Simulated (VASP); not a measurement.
# LiNbO3 in VASP: further runs

LiNbO3 is run at these levels: PBEsol; tasks: single point.

Program: VASP 6.6.1. These are calculated values, not measurements. Logs are shortened: lines on timing, memory, paths and dates and some standing lists are left out, and cuts for length are marked.

### Step 1. The cell of the first run

The cell holds a slab with vacuum, 30 atoms: a = 5.135 Å, b = 5.480 Å, c = 25.223 Å, α = 90.00°, β = 90.00°, γ = 90.00°.

### Step 2. Single point, PBEsol

INCAR reads:

```
SYSTEM = LiNbO3
PREC = Accurate
ENCUT = 520
EDIFF = 1E-7
ISMEAR = 0
SIGMA = 0.05
LREAL = Auto
LASPH = .TRUE.
NELM = 80
ALGO = Normal
ISIF = 2
LWAVE = .FALSE.
LCHARG = .TRUE.
LDIPOL = .TRUE.
IDIPOL = 3
DIPOL = 0.5 0.5 0.501
GGA = PS
LELF = .TRUE.
LVHAR = .TRUE.
LVACPOTAV = .TRUE.
NBANDS = 123
LUSENCCL = .FALSE.
```

KPOINTS reads:

```
regular mesh
0
G
  5 5 1
  0 0 0
```

POSCAR reads:

```
LiNbO3
1.0
    5.1345591914      0.0000000000      0.0000000000
    0.0000000000      5.4795592023      0.0000000000
    0.0000000000      0.0000000000     25.2233865013
Li O Nb
6 18 6
Direct
    0.5000000000      0.9631367677      0.2973431026
    0.0000000000      0.4631367677      0.2973431026
    0.0000000000      0.5241159777      0.4456079549
    0.5000000000      0.0241159777      0.4456079549
    0.5000000000      0.0850951878      0.5938728072
    0.0000000000      0.5850951878      0.5938728072
    0.6252935177      0.5771904961      0.3110382614
    0.8747064823      0.0771904961      0.3110382614
    0.1793274671      0.4056395969      0.3689739431
    0.3206725329      0.9056395969      0.3689739431
    0.6953790152      0.2956266786      0.4061271928
    0.8046209848      0.7956266786      0.4061271928
    0.1252935177      0.1381697061      0.4593031137
    0.3747064823      0.6381697061      0.4593031137
    0.6793274671      0.9666188069      0.5172387953
    0.8206725329      0.4666188069      0.5172387953
    0.1953790152      0.8566058886      0.5543920451
    0.3046209848      0.3566058886      0.5543920451
    0.6252935177      0.6991489161      0.6075679660
    0.8747064823      0.1991489161      0.6075679660
    0.1793274671      0.5275980169      0.6655036476
    0.3206725329      0.0275980169      0.6655036476
    0.6953790152      0.4175850986      0.7026568974
    0.8046209848      0.9175850986      0.7026568974
    0.5000000000      0.5624383827      0.3810915536
    0.0000000000      0.0624383827      0.3810915536
    0.0000000000      0.1234175927      0.5293564059
    0.5000000000      0.6234175927      0.5293564059
    0.5000000000      0.6843968027      0.6776212582
    0.0000000000      0.1843968027      0.6776212582
```

Potentials or basis: VASP PAW PBE potentials, release 64 (Li_sv, O, Nb_sv).

Launch:

```
$ cat potpaw_PBE.64/Li_sv/POTCAR potpaw_PBE.64/O/POTCAR potpaw_PBE.64/Nb_sv/POTCAR > POTCAR
$ mpirun -np 1 vasp_std > vasp.out
```

OUTCAR:

```text
SYSTEM = LiNbO3
   PREC = Accurate
   ENCUT = 520
   EDIFF = 1E-7
   ISMEAR = 0
   LREAL = Auto
   LASPH = .TRUE.
   NELM = 80
   ISIF = 2
   GGA = PS

 ion  position               nearest neighbor table
   1  0.500  0.963  0.297-   8 2.05  10 2.05   7 2.24
   2  0.000  0.463  0.297-   7 2.05   9 2.05   8 2.24
   3  0.000  0.524  0.446-  16 2.05  14 2.05  12 2.05   9 2.24  13 2.24  11 2.24
   4  0.500  0.024  0.446-  15 2.05  13 2.05  11 2.05  10 2.24  14 2.24  12 2.24
   5  0.500  0.085  0.594-  22 2.05  20 2.05  18 2.05  19 2.24  17 2.24  15 2.24
   6  0.000  0.585  0.594-  21 2.05  19 2.05  17 2.05  20 2.24  18 2.24  16 2.24
   7  0.625  0.577  0.311-  25 1.88   2 2.05   1 2.24
   8  0.875  0.077  0.311-  26 1.88   1 2.05   2 2.24
   9  0.179  0.406  0.369-  25 1.88   2 2.05  26 2.12   3 2.24
  10  0.321  0.906  0.369-  26 1.88   1 2.05  25 2.12   4 2.24
  11  0.695  0.296  0.406-  25 1.88   4 2.05  26 2.12   3 2.24
  12  0.805  0.796  0.406-  26 1.88   3 2.05  25 2.12   4 2.24
  13  0.125  0.138  0.459-  27 1.88   4 2.05  26 2.12   3 2.24
  14  0.375  0.638  0.459-  28 1.88   3 2.05  25 2.12   4 2.24
  15  0.679  0.967  0.517-  27 1.88   4 2.05  28 2.12   5 2.24
  16  0.821  0.467  0.517-  28 1.88   3 2.05  27 2.12   6 2.24
  17  0.195  0.857  0.554-  27 1.88   6 2.05  28 2.12   5 2.24
  18  0.305  0.357  0.554-  28 1.88   5 2.05  27 2.12   6 2.24
  19  0.625  0.699  0.608-  29 1.88   6 2.05  28 2.12   5 2.24
  20  0.875  0.199  0.608-  30 1.88   5 2.05  27 2.12   6 2.24
  21  0.179  0.528  0.666-  29 1.88   6 2.05  30 2.12
  22  0.321  0.028  0.666-  30 1.88   5 2.05  29 2.12
  23  0.695  0.418  0.703-  29 1.88  30 2.12
  24  0.805  0.918  0.703-  30 1.88  29 2.12
  25  0.500  0.562  0.381-   7 1.88   9 1.88  11 1.88  12 2.12  10 2.12  14 2.12
  26  0.000  0.062  0.381-   8 1.88  10 1.88  12 1.88  11 2.12   9 2.12  13 2.12
  27  0.000  0.123  0.529-  13 1.88  17 1.88  15 1.88  18 2.12  16 2.12  20 2.12
  28  0.500  0.623  0.529-  14 1.88  18 1.88  16 1.88  17 2.12  15 2.12  19 2.12
  29  0.500  0.684  0.678-  19 1.88  23 1.88  21 1.88  24 2.12  22 2.12
  30  0.000  0.184  0.678-  20 1.88  24 1.88  22 1.88  23 2.12  21 2.12

  LATTYP: Found a simple orthorhombic cell.
 ALAT       =     5.1345591914
 B/A-ratio  =     1.0671917487
 C/A-ratio  =     4.9124736050

  Lattice vectors:

 A1 = (   5.1345591914,   0.0000000000,   0.0000000000)
 A2 = (   0.0000000000,   5.4795592023,   0.0000000000)
 A3 = (   0.0000000000,   0.0000000000,  25.2233865013)

Analysis of symmetry for initial positions (statically):
=====================================================================
 Subroutine PRICEL returns:
 Original cell was already a primitive cell.

 Routine SETGRP: Setting up the symmetry group for a
 simple orthorhombic supercell.

 Subroutine GETGRP returns: Found  2 space group operations
 (whereof  1 operations were pure point group operations)
 out of a pool of  8 trial point group operations.

The static configuration has the point symmetry C_1 .
 The point group associated with its full space group is C_1h.

Analysis of symmetry for dynamics (positions and initial velocities):
=====================================================================
 Subroutine PRICEL returns:
 Original cell was already a primitive cell.

 Routine SETGRP: Setting up the symmetry group for a
 simple orthorhombic supercell.

 Subroutine GETGRP returns: Found  2 space group operations
 (whereof  1 operations were pure point group operations)
 out of a pool of  8 trial point group operations.

The dynamic configuration has the point symmetry C_1 .
 The point group associated with its full space group is C_1h.

 Subroutine INISYM returns: Found  2 space group operations
 (whereof  1 operations are pure point group operations),
 and found     1 'primitive' translations

----------------------------------------------------------------------------------------

                                     Primitive cell

  volume of cell :     709.6630

  direct lattice vectors                    reciprocal lattice vectors
     5.134559191  0.000000000  0.000000000     0.194758686  0.000000000  0.000000000
     0.000000000  5.479559202  0.000000000     0.000000000  0.182496431  0.000000000
     0.000000000  0.000000000 25.223386501     0.000000000  0.000000000  0.039645747

  length of vectors
     5.134559191  5.479559202 25.223386501     0.194758686  0.182496431  0.039645747

  position of ions in fractional coordinates (direct lattice)
     0.500000000  0.963136768  0.297343103
     0.000000000  0.463136768  0.297343103
[... 75 lines left out ...]
     0.000000000  0.000000000  0.039645747     0.000000000  0.000000000  1.000000000

  Length of vectors
     0.038951737  0.036499286  0.039645747

  Shift w.r.t. Gamma in fractional coordinates (k-lattice)
     0.000000000  0.000000000  0.000000000

 Subroutine IBZKPT returns following result:
 ===========================================

 Found      9 irreducible k-points:

 Following reciprocal coordinates:
            Coordinates               Weight
  0.000000  0.000000  0.000000      1.000000
  0.200000  0.000000  0.000000      2.000000
  0.400000  0.000000  0.000000      2.000000
  0.000000  0.200000  0.000000      2.000000
  0.200000  0.200000  0.000000      4.000000
  0.400000  0.200000  0.000000      4.000000
  0.000000  0.400000  0.000000      2.000000
  0.200000  0.400000  0.000000      4.000000
  0.400000  0.400000  0.000000      4.000000
   k-points           NKPTS =      9   k-points in BZ     NKDIM =      9   number of bands    NBANDS=    123
   number of dos      NEDOS =    301   number of ions     NIONS =     30
   total plane-waves  NPLWV = 322560
   dimension x,y,z NGX =    40 NGY =   42 NGZ =  192
   dimension x,y,z NGXF=    80 NGYF=   84 NGZF=  384
   ions per type =               6  18   6
   NGX,Y,Z   is equivalent  to a cutoff of  12.95, 12.74, 12.65 a.u.
   NGXF,Y,Z  is equivalent  to a cutoff of  25.90, 25.49, 25.31 a.u.
 SYSTEM =  LiNbO3
   PREC   = accura    normal or accurate (medium, high low for compatibility)
   ISTART =      0    job   : 0-new  1-cont  2-samecut
   ICHARG =      2    charge: 1-file 2-atom 10-const
   ISPIN  =      1    spin polarized calculation?
   LNONCOLLINEAR =      F non collinear calculations
   LSORBIT =      F    spin-orbit coupling
   LASPH  =      T    aspherical Exc in radial PAW
   ENCUT  =  520.0 eV  38.22 Ry    6.18 a.u.   9.55 10.19 46.90*2*pi/ulx,y,z
   NELM   =     80;   NELMIN=  2; NELMDL= -5     # of ELM steps
   EDIFF  = 0.1E-06   stopping-criterion for ELM
   LREAL  =      T    real-space projection
   EDIFFG = 0.1E-05   stopping-criterion for IOM
   NSW    =      0    number of steps for IOM
   IBRION =     -1    ionic relax: 0-MD 1-quasi-New 2-CG
   NFREE  =      0    steps in history (QN), initial steepest desc. (CG)
   ISIF   =      2    stress and relaxation
   ISYM   =      2    0-nonsym 1-usesym 2-fastsym
   POTIM  = 0.5000    time-step for ionic-motion
   TEBEG  =    0.0;   TEEND  =   0.0 temperature during run
   PSTRESS=    0.0 pullay stress
   NELECT =     204.0000    total number of electrons
   NUPDOWN=      -1.0000    fix difference up-down
   EMIN   =  10.00;   EMAX   =-10.00  energy-range for DOS
   EFERMI =   0.00;   METHOD = LEGACY
   ISMEAR =     0;   SIGMA  =   0.05  broadening in eV -4-tet -1-fermi 0-gaus
   EFERMI_NEDOS =   21; number of points for ismear=-14 and -15
   IALGO  =     38    algorithm
   IMIX   =      4    mixing-type and parameters
     AMIX     =   0.40;   BMIX     =  1.00
     AMIX_MAG =   1.60;   BMIX_MAG =  1.00
  volume/ion in A,a.u.               =      23.66       159.63
  Fermi-wavevector in a.u.,A,eV,Ry     =   1.080440  2.041736 15.882782  1.167352
  Thomas-Fermi vector in A             =   2.216431
   LORBIT       =      0    0 simple, 1 ext, 2 COOP (PROOUT), +10 PAW based schemes
   GGA     = PS    functional components
   LHFCALC =     F    Hartree Fock is set to
   AEXX    =    0.0000 exact exchange contribution
   IVDW    =     0    specifies the selected vdW correction
   LEPSILON=     F    determine dielectric tensor
   LRPA    =     F    only Hartree local field effects (RPA)
 non-spin polarized calculation
 Gauss-broadening in eV      SIGMA  =   0.05
  energy-cutoff  :      520.00
  volume of cell :      709.66
 maximum number of plane-waves:     19146
 NGX is ok and might be reduce to    40

 dipolmoment           0.000000      0.000000     -0.002799 electrons x Angstroem

 number of electron     203.9999971 magnetization

 dipolmoment           0.000000      0.000000      0.001514 electrons x Angstroem

 Free energy of the ion-electron system (eV)
  ---------------------------------------------------
  ext. energy  EPLUGINS =         0.00000000
  ---------------------------------------------------
  free energy    TOTEN  =      -246.02516445 eV

  energy without entropy =     -246.02516445  energy(sigma->0) =     -246.02516445

 E-fermi :  -0.1429     XC(G=0):  -5.4872

 val. band max:       -0.4006758702   @ k =   0.4000   0.0000   0.0000
 cond. band min:       1.1407347586   @ k =   0.2000   0.0000   0.0000
 fundamental gap:      1.5414106288
 Fermi energy:        -0.1429369880

 k-point     1 :       0.0000    0.0000    0.0000
  band No.  band energies     occupation
      1     -56.4705      2.00000
      2     -56.4599      2.00000
      3     -55.6737      2.00000
      4     -55.6627      2.00000
      5     -54.5585      2.00000
      6     -54.5474      2.00000
[... 1042 lines left out ...]
    113       3.1866      0.00000
    114       3.3887      0.00000
 [bands above 114 left out]

------------------------ aborting loop because EDIFF is reached ----------------------------------------

  FORCE on cell =-STRESS in cart. coord.  units (eV):
  Direction    XX          YY          ZZ          XY          YZ          ZX
  --------------------------------------------------------------------------------------
  -------------------------------------------------------------------------------------
  Total       -7.4344492     -6.3074362     -9.4364286      0.0000000      3.8504556      0.0000000
  in kB      -16.7844531    -14.2400419    -21.3042407      0.0000000      8.6930167      0.0000000
  external PRESSURE =     -17.4429119 kB  Pullay stress =       0.0000000 kB

 VOLUME and BASIS-vectors are now :
 -----------------------------------------------------------------------------
  energy-cutoff  :      520.00
  volume of cell :      709.66
      direct lattice vectors                 reciprocal lattice vectors
     5.134559191  0.000000000  0.000000000     0.194758686  0.000000000  0.000000000
     0.000000000  5.479559202  0.000000000     0.000000000  0.182496431  0.000000000
     0.000000000  0.000000000 25.223386501     0.000000000  0.000000000  0.039645747

 POSITION                                       TOTAL-FORCE (eV/Angst)
 -----------------------------------------------------------------------------------
      2.56728      5.27756      7.50000         0.847914     -0.353028      0.973226
      0.00000      2.53779      7.50000        -0.847914     -0.353028      0.973226
      0.00000      2.87192     11.23974        -0.092574      0.023963     -0.303684
      2.56728      0.13214     11.23974         0.092574      0.023963     -0.303684
      2.56728      0.46628     14.97948        -0.082057      0.032165     -0.180016
      0.00000      3.20606     14.97948         0.082057      0.032165     -0.180016
[... 22 lines left out ...]
      2.56728      3.75019     17.09190         2.101309     -0.047207     -2.258786
      0.00000      1.01041     17.09190        -2.101309     -0.047207     -2.258786
 -----------------------------------------------------------------------------------
    total drift:                                0.000000     -0.013252     -0.008845

  FREE ENERGIE OF THE ION-ELECTRON SYSTEM (eV)
  ---------------------------------------------------
  free  energy   TOTEN  =      -246.0251644540 eV

  energy  without entropy=     -246.0251644540  energy(sigma->0) =     -246.02516445

 vacuum level on the upper side and lower side of the slab         4.057         4.048
```

Wall time 7.3 min (1 × NVIDIA H100 80GB with 1 thread of Intel Xeon Platinum 8481C at 2.70GHz (Sapphire Rapids), shared host); peak memory 1.8 GiB.

What came out:

* Free energy: -246.0252 eV
* Largest force: 3.085 eV/Å
* Band gap on the k mesh: 1.54 eV (least direct gap 1.59 eV)

Forces in eV/Å, atoms in the order of the input:
```
Li   0.848 -0.353  0.973
Li  -0.848 -0.353  0.973
Li  -0.093  0.024 -0.304
Li   0.093  0.024 -0.304
Li  -0.082  0.032 -0.180
Li   0.082  0.032 -0.180
O   -0.499  0.254  0.727
O    0.499  0.254  0.727
O   -0.431 -0.107 -0.156
O    0.431 -0.107 -0.156
O    0.041 -0.111  0.475
O   -0.041 -0.111  0.475
O   -0.065  0.052  1.433
O    0.065  0.052  1.433
O   -0.040 -0.072  0.420
O    0.040 -0.072  0.420
O    0.055 -0.084  0.371
O   -0.055 -0.084  0.371
O   -0.356 -0.167  1.861
O    0.356 -0.167  1.861
O    0.285 -0.311  0.898
O   -0.285 -0.311  0.898
O   -0.093  0.641  0.128
O    0.093  0.641  0.128
Nb   1.287  0.167 -2.492
Nb  -1.287  0.167 -2.492
Nb   0.470  0.084 -1.897
Nb  -0.470  0.084 -1.897
Nb   2.101 -0.047 -2.259
Nb  -2.101 -0.047 -2.259
```

Caveat: the cutoff is under 1.25 times the usual one of these potentials, so pressure, stress and relaxed cells hold a basis-set (Pulay) error; the PAW data sets were made with another functional, which shifts forces and pressure a little.

(Part 1 of 2 ends here.)
